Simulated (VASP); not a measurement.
A run of VASP 6.6.1 is set up as follows.

File POSCAR:

```
Si
1.0
    0.0000000000      8.1655530000      8.1655530000
    8.1655530000      0.0000000000      8.1655530000
    8.1655530000      8.1655530000      0.0000000000
Si
54
Direct
    0.0836610000      0.0876630000      0.0801070000
    0.0034370000     -0.0008980000     -0.0009060000
    0.0899140000      0.0838790000      0.4165180000
    0.0025270000      0.0039030000      0.3332260000
    0.0853700000      0.0799600000      0.7487290000
   -0.0015180000     -0.0046150000      0.6614410000
    0.0776980000      0.4158400000      0.0827360000
   -0.0011100000      0.3335730000     -0.0046260000
    0.0830580000      0.4174910000      0.4192680000
   -0.0029310000      0.3319480000      0.3263530000
    0.0815890000      0.4090580000      0.7450830000
    0.0038150000      0.3257070000      0.6694330000
    0.0844690000      0.7489180000      0.0849240000
    0.0018270000      0.6702880000     -0.0007980000
    0.0812820000      0.7479060000      0.4132500000
   -0.0001560000      0.6639450000      0.3370350000
    0.0768580000      0.7462110000      0.7466980000
   -0.0072490000      0.6732560000      0.6583250000
    0.4156850000      0.0815140000      0.0890690000
    0.3264560000      0.0037130000     -0.0025340000
    0.4161290000      0.0810090000      0.4188850000
    0.3293930000     -0.0002730000      0.3345580000
    0.4230410000      0.0750020000      0.7552830000
    0.3366170000     -0.0016750000      0.6677230000
    0.4150520000      0.4223710000      0.0840590000
    0.3325870000      0.3325430000     -0.0006920000
    0.4160550000      0.4136220000      0.4237960000
    0.3267140000      0.3208440000      0.3329080000
    0.4161590000      0.4179570000      0.7492920000
    0.3328200000      0.3344850000      0.6700210000
    0.4151150000      0.7487090000      0.0900550000
    0.3351690000      0.6632530000      0.0080500000
    0.4193540000      0.7479600000      0.4125990000
    0.3343670000      0.6637840000      0.3296700000
    0.4121780000      0.7482470000      0.7538360000
    0.3318320000      0.6616460000      0.6689830000
    0.7502280000      0.0862560000      0.0874960000
    0.6660820000     -0.0005020000     -0.0001580000
    0.7460700000      0.0856510000      0.4214200000
    0.6672690000     -0.0008220000      0.3324330000
    0.7472960000      0.0805490000      0.7486120000
    0.6637500000     -0.0015150000      0.6612030000
    0.7512130000      0.4168370000      0.0793410000
    0.6587060000      0.3333060000      0.0038240000
    0.7474590000      0.4149940000      0.4146980000
    0.6689300000      0.3301610000      0.3367480000
    0.7489500000      0.4198700000      0.7501130000
    0.6658650000      0.3282130000      0.6642860000
    0.7490950000      0.7522850000      0.0841820000
    0.6642530000      0.6680860000      0.0034200000
    0.7494850000      0.7484790000      0.4153030000
    0.6694750000      0.6685310000      0.3301130000
    0.7512990000      0.7483370000      0.7473980000
    0.6709610000      0.6695110000      0.6641560000
```

File INCAR.step1:

```
SYSTEM = Si
PREC     = Accurate       ! precision mode
ENCUT    = 550            ! plane-wave cutoff, eV
ISMEAR   = 0              ! smearing method
SIGMA    = 0.01           ! smearing width, eV
LREAL    = Auto         
LASPH    = .TRUE.         ! aspherical terms in the spheres
NELM     = 120            ! most SCF steps
NBANDS   = 141            ! bands
GGA      = PE             ! functional
ALGO     = Normal         ! electronic algorithm
EDIFF    = 1E-5           ! SCF threshold, eV
LWAVE    = .TRUE.         ! write WAVECAR
LCHARG   = .FALSE.        ! write CHGCAR
GGA_COMPAT= .FALSE.      
KPAR     = 2            
NCORE    = 2
```

Contents of INCAR.step2:

```
SYSTEM = Si
PREC     = Accurate       ! precision mode
ENCUT    = 550            ! plane-wave cutoff, eV
EDIFF    = 1E-6           ! SCF threshold, eV
ISMEAR   = 0              ! smearing method
SIGMA    = 0.01           ! smearing width, eV
LREAL    = Auto         
LASPH    = .TRUE.         ! aspherical terms in the spheres
NELM     = 120            ! most SCF steps
ALGO     = Normal         ! electronic algorithm
ISIF     = 2              ! what is computed and relaxed
LWAVE    = .FALSE.        ! write WAVECAR
LCHARG   = .TRUE.         ! write CHGCAR
METAGGA  = R2SCAN         ! meta-GGA
LMIXTAU  = .TRUE.       
LVHAR    = .TRUE.       
NBANDS   = 141            ! bands
ISTART   = 1            
GGA_COMPAT= .FALSE.      
KPAR     = 2            
NCORE    = 2
```

Contents of KPOINTS:

```
Automatic mesh
0
G
  2 2 2
  0 0 0
```

Potentials or basis: VASP PAW PBE potentials, release 64 (Si).

Run with:

```bash
$ cat potpaw_PBE.64/Si/POTCAR > POTCAR
$ cp INCAR.step1 INCAR
$ mpirun -np 4 vasp_std > vasp.out
$ cp INCAR.step2 INCAR
$ mpirun -np 4 vasp_std > vasp.out
```

Task: Predict the pressure.

Result: 0.2 GPa.

Task: Predict the band gap on the k mesh.

Result: 0.69 eV.

Stress tensor (GPa, compression positive):
```
 0.23 -0.04 -0.25
-0.04  0.16 -0.29
-0.25 -0.29  0.22
```

Caveat: the PAW data sets were made with another functional, which shifts forces and pressure a little. A k mesh can miss the band edges.

The r2SCAN single point behind this (54 atoms in its input) took 22 min (wall time) on 4 MPI ranks of Intel Xeon 6975P-C (Granite Rapids). The host was shared with other jobs.
